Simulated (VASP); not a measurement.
Set up this calculation in VASP 6.6.1, as the native input.

```
Task                   : relaxation of cell and atoms
Functional             : PBE
Potentials or basis    : VASP PAW PBE potentials, release 64 (In_d)
Cutoff                 : 500 eV
k mesh                 : 14 × 14 × 14
Occupations            : gaussian, width 0.1 eV
Spin                   : no spin polarisation
Dipole correction      : no
Further INCAR settings : ALGO = Normal; EDIFF = 1e-07; IBRION = 2; EDIFFG = -0.025; NSW = 90; ISIF = 3
```

The structure of In lies in POSCAR:

```
In
1.0
   -1.6647909954      1.6647909954      2.4130392221
    1.6647909954     -1.6647909954      2.4130392221
    1.6647909954      1.6647909954     -2.4130392221
In
1
Direct
    0.0000000000      0.0000000000      0.0000000000
```

This cell differs from its parent crystal: atoms taken out.

One way to write it, as run:

INCAR

```
ALGO = Normal
EDIFF = 1E-7
EDIFFG = -0.025
ENCUT = 500
GGA = PE
GGA_COMPAT = False
IBRION = 2
ISIF = 3
ISMEAR = 0
LASPH = True
LCHARG = False
LREAL = False
LWAVE = False
NELM = 120
NELMIN = 4
NSW = 90
PREC = Accurate
SIGMA = 0.1
```

KPOINTS

```
k-points
0
Gamma
  14 14 14
```

Potentials or basis: VASP PAW PBE potentials, release 64 (In_d).

The run is started by

```console
$ cat potpaw_PBE.64/In_d/POTCAR > POTCAR
$ mpirun -np 1 vasp_std > vasp.out
```

It gave:

* Relaxed volume: 27.51 Å³/atom
* Relaxed cell: a = 3.444 Å, b = 3.444 Å, c = 3.444 Å, α = 122.87°, β = 122.87°, γ = 85.10°
* Space group after relaxing (to 0.1 Å): I4/mmm (No. 139)
* Energy gained by relaxing: 5.2 meV/atom
* Ionic steps: 8
* Pressure after relaxing: -0.1 GPa
* Band gap on the k mesh: zero (an odd number of electrons rules out a gap without spin polarisation)

Caveat: the cell differs from its parent crystal (atoms taken out); spin-orbit coupling is left out, which moves the levels of the heavy elements.

Run time: 8.8 min on 1 thread of Intel Xeon 8259CL, on a shared host, peak memory 0.22 GiB.
